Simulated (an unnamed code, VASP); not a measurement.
**One calculation of PtAuC6N6, two programs**

The input INCAR:

```
SYSTEM = PtAuC6N6
PREC     = Accurate       ! precision mode
ENCUT    = 520            ! plane-wave cutoff, eV
EDIFF    = 1E-6           ! SCF threshold, eV
ISMEAR   = 0              ! smearing method
SIGMA    = 0.1            ! smearing width, eV
LREAL    = .FALSE.        ! projectors in reciprocal space
LASPH    = .TRUE.         ! aspherical terms in the spheres
NELM     = 150            ! most SCF steps
ALGO     = Normal         ! electronic algorithm
ISIF     = 2              ! what is computed and relaxed
LWAVE    = .FALSE.        ! write WAVECAR
LCHARG   = .FALSE.        ! write CHGCAR
ISPIN    = 2              ! spin polarisation
MAGMOM   = 1 0 0 0 0 0 0 1 0 0 0 0 0 0 ! initial moments
LORBIT   = 11             ! projections on sites
LMAXMIX  = 4              ! l up to which the mixer works
GGA      = PE             ! functional
NBANDS   = 54             ! bands
```

Contents of KPOINTS:

```
regular mesh
0
G
  4 4 4
  0 0 0
```

POSCAR

```
PtAuC6N6
1.0
    0.0000000000      5.4593576078      5.4593576078
    5.4593576078      0.0000000000      5.4593576078
    5.4593576078      5.4593576078      0.0000000000
Pt C Au N
1 6 1 6
Direct
    0.5000000000      0.5000000000      0.5000000000
    0.7932470525      0.2067529475      0.2067529475
    0.2067529475      0.7932470525      0.2067529475
    0.2067529475      0.2067529475      0.7932470525
    0.2067529475      0.7932470525      0.7932470525
    0.7932470525      0.2067529475      0.7932470525
    0.7932470525      0.7932470525      0.2067529475
    0.0000000000      0.0000000000      0.0000000000
    0.6862202906      0.3137797094      0.3137797094
    0.3137797094      0.6862202906      0.3137797094
    0.3137797094      0.3137797094      0.6862202906
    0.3137797094      0.6862202906      0.6862202906
    0.6862202906      0.3137797094      0.6862202906
    0.6862202906      0.6862202906      0.3137797094
```

Input for the unnamed code:

```yaml
crystal:
  lattice:
    - [0.0, 5.4593576078, 5.4593576078]
    - [5.4593576078, 0.0, 5.4593576078]
    - [5.4593576078, 5.4593576078, 0.0]
  atoms:
    - { symbol: Pt, position: [0.5, 0.5, 0.5], spin: 1.0 }
    - { symbol: C, position: [0.7932470525, 0.2067529475, 0.2067529475] }
    - { symbol: C, position: [0.2067529475, 0.7932470525, 0.2067529475] }
    - { symbol: C, position: [0.2067529475, 0.2067529475, 0.7932470525] }
    - { symbol: C, position: [0.2067529475, 0.7932470525, 0.7932470525] }
    - { symbol: C, position: [0.7932470525, 0.2067529475, 0.7932470525] }
    - { symbol: C, position: [0.7932470525, 0.7932470525, 0.2067529475] }
    - { symbol: Au, position: [0.0, 0.0, 0.0], spin: 1.0 }
    - { symbol: "N", position: [0.6862202906, 0.3137797094, 0.3137797094] }
    - { symbol: "N", position: [0.3137797094, 0.6862202906, 0.3137797094] }
    - { symbol: "N", position: [0.3137797094, 0.3137797094, 0.6862202906] }
    - { symbol: "N", position: [0.3137797094, 0.6862202906, 0.6862202906] }
    - { symbol: "N", position: [0.6862202906, 0.3137797094, 0.6862202906] }
    - { symbol: "N", position: [0.6862202906, 0.6862202906, 0.3137797094] }
basis:
  ecutwfc: 420
kpoints:
  mp_grid: { grid: [4, 4, 4] }
hamiltonian:
  xc: pbe
scf:
  occupations: { method: gaussian, width: 0.1 }
  lower_state_search: "off"
output:
  forces: true
  stress: true
  eigenvalues: true
  populations: true
magnetization:
  spin_polarized: true
```

Alike in both runs: task single point; functional PBE; k mesh 4 × 4 × 4; occupations gaussian, width 0.1 eV; collinear spin.

```csv
,VASP,unnamed code
version,VASP 6.6.1,unnamed code
potentials or method,"VASP PAW PBE potentials, release 64 (Pt, C, Au, N)","scalar-relativistic, plane waves, PAW"
plane-wave cutoff (eV),520,420
valence electrons in the cell,75,91
```

```tsv
	VASP	unnamed code	unnamed code less VASP
gap on the k mesh at the Fermi level (eV)	none	none	-
pressure (GPa)	0.4	0.1	-0.28
rms of the force components (eV/Å)	0.194	0.016	-0.1775
net moment per atom (μB)	0.05	0.05	+0.001
size of the moment on the site where the two differ most (μB)	0.05	0.02	-0.026
```

Site moments also hang on the region over which each program counts them. Atom by atom the forces differ by 0.208 eV/Å (rms over components). A gap of «none» marks a metal or a gap that the smearing closes. One of these differences is far larger than is usual between the two programs; its cause wasn't traced. With one functional, cell and mesh, what is left measures potentials, basis and numerics. VASP's potentials hold 75 valence electrons a cell and the unnamed code's 91, so a difference there can come from the potentials and not from the codes. The unnamed code's warnings: seeded moment not kept.

Spin-orbit coupling is off throughout. Noted on VASP's run: the standard files for N, O and F lose accuracy on very short bonds.

Run times:

|  | unnamed code | VASP |
| --- | --- | --- |
| wall time | 13 s | not given |
| run on | 1 thread | 1 core |
| processor | AMD EPYC 9R45 (Zen 5) | Intel Xeon Platinum 8259CL (Skylake/Cascade Lake) |
| launch command | `dft run input.yaml --threads 1 --pin off --max-ram 2560MiB --backend cpu --events-out ev --progress --plain --runs-dir out` | `mpirun -np 1 vasp_std > vasp.out` |

Each run was timed once on a shared host, so it is rough. A time includes anything else that the run computed. The unnamed code was a development build. These times show the scale of the cost.
